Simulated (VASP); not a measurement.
# Cr in VASP: single point with PBE

Aim: the single point of Cr with PBE.

Program: VASP 6.6.1. These are calculated values, not measurements. Logs are shortened: lines on timing, memory, paths and dates and some standing lists are left out, and cuts for length are marked.

## Step 1: The cell of the first run

The cell holds a slab with vacuum, 4 atoms: a = 2.467 Å, b = 2.467 Å, c = 22.043 Å, α = 90.00°, β = 90.00°, γ = 109.47°.

## Step 2: Single point, PBE, collinear spin, ferromagnetic start

The input, INCAR:

```
SYSTEM = Cr
PREC = Accurate
ENCUT = 450
EDIFF = 1E-6
ISMEAR = -1
SIGMA = 0.05
LREAL = .False.
LASPH = .True.
NELM = 300
ALGO = Normal
ISIF = 2
LWAVE = .False.
LCHARG = .True.
ISPIN = 2
MAGMOM = 2 2 2 2
LORBIT = 11
LMAXMIX = 4
LDIPOL = .True.
IDIPOL = 3
DIPOL = 0.5 0.5 0.500
GGA = PE
LVHAR = .True.
LVACPOTAV = .True.
NBANDS = 36
GGA_COMPAT = .False.
NELMDL = -8
AMIX = 0.1
BMIX = 1E-4
AMIX_MAG = 0.4
BMIX_MAG = 1E-4
KPAR = 4
```

The input, KPOINTS:

```
Automatic mesh
0
Gamma
  14 14 1
  0 0 0
```

The input, POSCAR:

```
Cr
1.0
    2.4668230336      0.0000000000      0.0000000000
   -0.8222743445      2.3257430600      0.0000000000
    0.0000000000      0.0000000000     22.0425000000
Cr
4
Direct
    0.2500000000      0.2500000000      0.3629361978
    0.7500000000      0.7500000000      0.4543120656
    0.2500000000      0.2500000000      0.5456879339
    0.7500000000      0.7500000000      0.6370638022
```

Potentials or basis: VASP PAW PBE potentials, release 64 (Cr_pv).

Run with:

```bash
$ cat potpaw_PBE.64/Cr_pv/POTCAR > POTCAR
$ mpirun -np 4 vasp_std > vasp.out
```

OUTCAR:

```text
SYSTEM = Cr
   PREC = Accurate
   ENCUT = 450
   EDIFF = 1E-6
   ISMEAR = -1
   LREAL = .False.
   LASPH = .True.
   NELM = 300
   ISIF = 2
   ISPIN = 2
   LORBIT = 11
   GGA = PE
   NELMDL = -8
   AMIX = 0.1
   AMIX_MAG = 0.4

 ion  position               nearest neighbor table
   1  0.250  0.250  0.363-   2 2.47   2 2.47   2 2.85   2 2.85
   2  0.750  0.750  0.454-   1 2.47   1 2.47   3 2.47   3 2.47   1 2.85   1 2.85   3 2.85   3 2.85

   3  0.250  0.250  0.546-   2 2.47   4 2.47   2 2.47   4 2.47   2 2.85   4 2.85   2 2.85   4 2.85

   4  0.750  0.750  0.637-   3 2.47   3 2.47   3 2.85   3 2.85

  LATTYP: Found a base centered orthorhombic cell.
 ALAT       =     2.8484418850
 B/A-ratio  =     1.4142135624
 C/A-ratio  =     7.7384411865

  Lattice vectors:

 A1 = (   2.4668230336,   0.0000000000,   0.0000000000)
 A2 = (  -0.8222743445,   2.3257430600,   0.0000000000)
 A3 = (   0.0000000000,   0.0000000000,  22.0425000000)

Analysis of symmetry for initial positions (statically):
=====================================================================
 Subroutine PRICEL returns:
 Original cell was already a primitive cell.

 Routine SETGRP: Setting up the symmetry group for a
 base centered orthorhombic supercell.

 Subroutine GETGRP returns: Found  8 space group operations
 (whereof  4 operations were pure point group operations)
 out of a pool of  8 trial point group operations.

The static configuration has the point symmetry C_2h.
 The point group associated with its full space group is D_2h.

Analysis of symmetry for dynamics (positions and initial velocities):
=====================================================================
 Subroutine PRICEL returns:
 Original cell was already a primitive cell.

 Routine SETGRP: Setting up the symmetry group for a
 base centered orthorhombic supercell.

 Subroutine GETGRP returns: Found  8 space group operations
 (whereof  4 operations were pure point group operations)
 out of a pool of  8 trial point group operations.

The dynamic configuration has the point symmetry C_2h.
 The point group associated with its full space group is D_2h.

Analysis of structural, dynamic, and magnetic symmetry:
=====================================================================
 Subroutine PRICEL returns:
 Original cell was already a primitive cell.

 Routine SETGRP: Setting up the symmetry group for a
 base centered orthorhombic supercell.

 Subroutine GETGRP returns: Found  8 space group operations
 (whereof  4 operations were pure point group operations)
 out of a pool of  8 trial point group operations.

The overall configuration has the point symmetry C_2h.
 The point group associated with its full space group is D_2h.

 Subroutine INISYM returns: Found  8 space group operations
 (whereof  4 operations are pure point group operations),
 and found     1 'primitive' translations

----------------------------------------------------------------------------------------

                                     Primitive cell

  volume of cell :     126.4622

  direct lattice vectors                    reciprocal lattice vectors
     2.466823034  0.000000000  0.000000000     0.405379708  0.143323370  0.000000000
    -0.822274345  2.325743060  0.000000000     0.000000000  0.429970110  0.000000000
     0.000000000  0.000000000 22.042500000     0.000000000  0.000000000  0.045366905

  length of vectors
     2.466823034  2.466823034 22.042500000     0.429970110  0.429970110  0.045366905

  position of ions in fractional coordinates (direct lattice)
     0.250000000  0.250000000  0.362936198
     0.750000000  0.750000000  0.454312066
     0.250000000  0.250000000  0.545687934
     0.750000000  0.750000000  0.637063802

  ion indices of the primitive-cell ions
   primitive index   ion index
                 1           1
                 2           2
                 3           3
                 4           4

----------------------------------------------------------------------------------------

 KPOINTS: Automatic mesh

Automatic generation of k-mesh.
 Grid dimensions read from file:
 generate k-points for:   14   14    1

[... 24 lines left out ...]
  0.285714  0.000000  0.000000      4.000000
  0.357143  0.000000  0.000000      4.000000
[... 16 lines left out ...]
  0.214286  0.142857  0.000000      4.000000
  0.285714  0.142857  0.000000      4.000000
 [... further k-points ...]
   k-points           NKPTS =     57   k-points in BZ     NKDIM =     57   number of bands    NBANDS=     36
   number of dos      NEDOS =    301   number of ions     NIONS =      4
   total plane-waves  NPLWV =  51840
   dimension x,y,z NGX =    18 NGY =   18 NGZ =  160
   dimension x,y,z NGXF=    36 NGYF=   36 NGZF=  320
   ions per type =               4
   NGX,Y,Z   is equivalent  to a cutoff of  12.13, 12.13, 12.07 a.u.
   NGXF,Y,Z  is equivalent  to a cutoff of  24.26, 24.26, 24.13 a.u.
 SYSTEM =  Cr
   PREC   = accura    normal or accurate (medium, high low for compatibility)
   ISTART =      0    job   : 0-new  1-cont  2-samecut
   ICHARG =      2    charge: 1-file 2-atom 10-const
   ISPIN  =      2    spin polarized calculation?
   LNONCOLLINEAR =      F non collinear calculations
   LSORBIT =      F    spin-orbit coupling
   LASPH  =      T    aspherical Exc in radial PAW
   ENCUT  =  450.0 eV  33.07 Ry    5.75 a.u.   4.27  4.27 38.13*2*pi/ulx,y,z
   NELM   =    300;   NELMIN=  2; NELMDL= -8     # of ELM steps
   EDIFF  = 0.1E-05   stopping-criterion for ELM
   LREAL  =      F    real-space projection
   EDIFFG = 0.1E-04   stopping-criterion for IOM
   NSW    =      0    number of steps for IOM
   IBRION =     -1    ionic relax: 0-MD 1-quasi-New 2-CG
   NFREE  =      0    steps in history (QN), initial steepest desc. (CG)
   ISIF   =      2    stress and relaxation
   ISYM   =      2    0-nonsym 1-usesym 2-fastsym
   POTIM  = 0.5000    time-step for ionic-motion
   TEBEG  =    0.0;   TEEND  =   0.0 temperature during run
   PSTRESS=    0.0 pullay stress
   NELECT =      48.0000    total number of electrons
   NUPDOWN=      -1.0000    fix difference up-down
   EMIN   =  10.00;   EMAX   =-10.00  energy-range for DOS
   EFERMI =   0.00;   METHOD = LEGACY
   ISMEAR =    -1;   SIGMA  =   0.05  broadening in eV -4-tet -1-fermi 0-gaus
   EFERMI_NEDOS =   21; number of points for ismear=-14 and -15
   IALGO  =     38    algorithm
   IMIX   =      4    mixing-type and parameters
     AMIX     =   0.10;   BMIX     =  0.00
     AMIX_MAG =   0.40;   BMIX_MAG =  0.00
  volume/ion in A,a.u.               =      31.62       213.35
  Fermi-wavevector in a.u.,A,eV,Ry     =   1.185318  2.239927 19.115912  1.404980
  Thomas-Fermi vector in A             =   2.321515
   LORBIT       =     11    0 simple, 1 ext, 2 COOP (PROOUT), +10 PAW based schemes
   GGA     = PE    functional components
   LHFCALC =     F    Hartree Fock is set to
   AEXX    =    0.0000 exact exchange contribution
   IVDW    =     0    specifies the selected vdW correction
   LEPSILON=     F    determine dielectric tensor
   LRPA    =     F    only Hartree local field effects (RPA)
 spin polarized calculation
  energy-cutoff  :      450.00
  volume of cell :      126.46
 maximum number of plane-waves:      2780
 NGX is ok and might be reduce to    18

 number of electron      47.9999990 magnetization       0.0738841

 number of electron      47.9999990 magnetization      -0.0007812

 dipolmoment           0.000000      0.000000      0.000000 electrons x Angstroem

 Free energy of the ion-electron system (eV)
  ---------------------------------------------------
  ext. energy  EPLUGINS =         0.00000000
  ---------------------------------------------------
  free energy    TOTEN  =       -35.69868116 eV

  energy without entropy =      -35.66098169  energy(sigma->0) =      -35.67983143

 E-fermi :   1.0220     XC(G=0):  -5.9948

 val. band max:        1.0196353972   @ k =  -0.0714   0.0714   0.0000
 cond. band min:       1.0250688585   @ k =   0.0714   0.0714   0.0000
 fundamental gap:      0.0054334614
 Fermi energy:         1.0220440356

 spin component 1

 k-point     1 :       0.0000    0.0000    0.0000
  band No.  band energies     occupation
      1     -42.5547      1.00000
      2     -42.2890      1.00000
      3     -42.0257      1.00000
      4     -41.9999      1.00000
      5     -41.8887      1.00000
      6     -41.8068      1.00000
[... 925 lines left out ...]
     35       4.4043      0.00000
     36       6.2000      0.00000

 [... further k-points ...]

 spin component 2

 k-point     1 :       0.0000    0.0000    0.0000
  band No.  band energies     occupation
      1     -42.5550      1.00000
      2     -42.2892      1.00000
      3     -42.0259      1.00000
      4     -42.0000      1.00000
      5     -41.8889      1.00000
      6     -41.8070      1.00000
[... 925 lines left out ...]
     35       4.4041      0.00000
     36       6.1998      0.00000

 [... further k-points ...]

------------------------ aborting loop because EDIFF is reached ----------------------------------------

  FORCE on cell =-STRESS in cart. coord.  units (eV):
  Direction    XX          YY          ZZ          XY          YZ          ZX
  --------------------------------------------------------------------------------------
  -------------------------------------------------------------------------------------
  Total       -3.5070106     -3.5785361     -2.1571946     -0.1011523      0.0000000      0.0000000
  in kB      -44.4311014    -45.3372739    -27.3299813     -1.2815215      0.0000000      0.0000000
  external PRESSURE =     -39.0327855 kB  Pullay stress =       0.0000000 kB

 VOLUME and BASIS-vectors are now :
 -----------------------------------------------------------------------------
  energy-cutoff  :      450.00
  volume of cell :      126.46
      direct lattice vectors                 reciprocal lattice vectors
     2.466823034  0.000000000  0.000000000     0.405379708  0.143323370  0.000000000
    -0.822274345  2.325743060  0.000000000     0.000000000  0.429970110  0.000000000
     0.000000000  0.000000000 22.042500000     0.000000000  0.000000000  0.045366905

 POSITION                                       TOTAL-FORCE (eV/Angst)
 -----------------------------------------------------------------------------------
      0.41114      0.58144      8.00002         0.000000      0.000000      0.470134
      1.23341      1.74431     10.01417         0.000000      0.000000     -0.475261
      0.41114      0.58144     12.02833         0.000000      0.000000      0.475261
      1.23341      1.74431     14.04248        -0.000000     -0.000000     -0.470134
 -----------------------------------------------------------------------------------
    total drift:                                0.000000     -0.000000      0.000019

  FREE ENERGIE OF THE ION-ELECTRON SYSTEM (eV)
  ---------------------------------------------------
  free  energy   TOTEN  =       -35.6986811635 eV

  energy  without entropy=      -35.6609816944  energy(sigma->0) =      -35.67983143

 vacuum level on the upper side and lower side of the slab         5.956         5.956

 total charge

# of ion       s       p       d       tot
------------------------------------------
    1        0.428   6.289   4.168  10.885
    2        0.438   6.397   4.220  11.056
    3        0.438   6.397   4.220  11.056
    4        0.428   6.289   4.168  10.885
--------------------------------------------------
tot          1.733  25.372  16.776  43.881

 magnetization (x)

# of ion       s       p       d       tot
------------------------------------------
    1       -0.000  -0.000  -0.000  -0.000
    2        0.000  -0.000  -0.000  -0.000
    3        0.000  -0.000  -0.000  -0.000
    4       -0.000  -0.000  -0.000  -0.000
--------------------------------------------------
tot          0.000  -0.000  -0.000  -0.000
```

It took 4.5 min on 4 MPI ranks of Intel Xeon Platinum 8259CL at 2.50GHz (Skylake/Cascade Lake), shared host; peak memory 0.44 GiB.

Results:

```yaml
Free_energy: -35.6987 eV
Largest_force: 0.475 eV/Å
Band_gap_on_the_k_mesh: zero (filled and empty bands overlap)
Net_moment: 0.00 μB per cell
Valence_electrons_inside_the_program's_atomic_spheres: Cr 10.88, 11.06 (each value once)
```

Forces in eV/Å, atoms in the order of the input:
```
Cr   0.000  0.000  0.470
Cr   0.000  0.000 -0.475
Cr   0.000  0.000  0.475
Cr   0.000  0.000 -0.470
```

Levels at points of the mesh, in eV from the Fermi level:
Spin up:
```
           k point  band 20  band 21  band 22  band 23  band 24  band 25  band 26  band 27  band 28  band 29
(0.00, 0.00, 0.00)    -1.12    -1.08    -1.03    -0.95    -0.60    -0.17     0.37     0.72     0.85     0.89
(0.50, 0.00, 0.00)    -2.12    -0.97    -0.97     0.68     0.68     1.02     1.02     1.17     1.17     1.71
(0.50, 0.50, 0.00)    -1.62    -0.94     0.32     0.47     0.56     0.78     1.03     1.87     1.97     2.27
```
Spin down:
| k point | band 20 | band 21 | band 22 | band 23 | band 24 | band 25 | band 26 | band 27 | band 28 | band 29 |
| --- | --- | --- | --- | --- | --- | --- | --- | --- | --- | --- |
| (0.00, 0.00, 0.00) | -1.12 | -1.08 | -1.03 | -0.95 | -0.60 | -0.17 | 0.37 | 0.72 | 0.85 | 0.89 |
| (0.50, 0.00, 0.00) | -2.12 | -0.97 | -0.97 | 0.68 | 0.68 | 1.02 | 1.02 | 1.17 | 1.17 | 1.71 |
| (0.50, 0.50, 0.00) | -1.62 | -0.94 | 0.32 | 0.47 | 0.56 | 0.78 | 1.03 | 1.87 | 1.97 | 2.27 |

Caveat: the moments typed at the start vanished in this run.
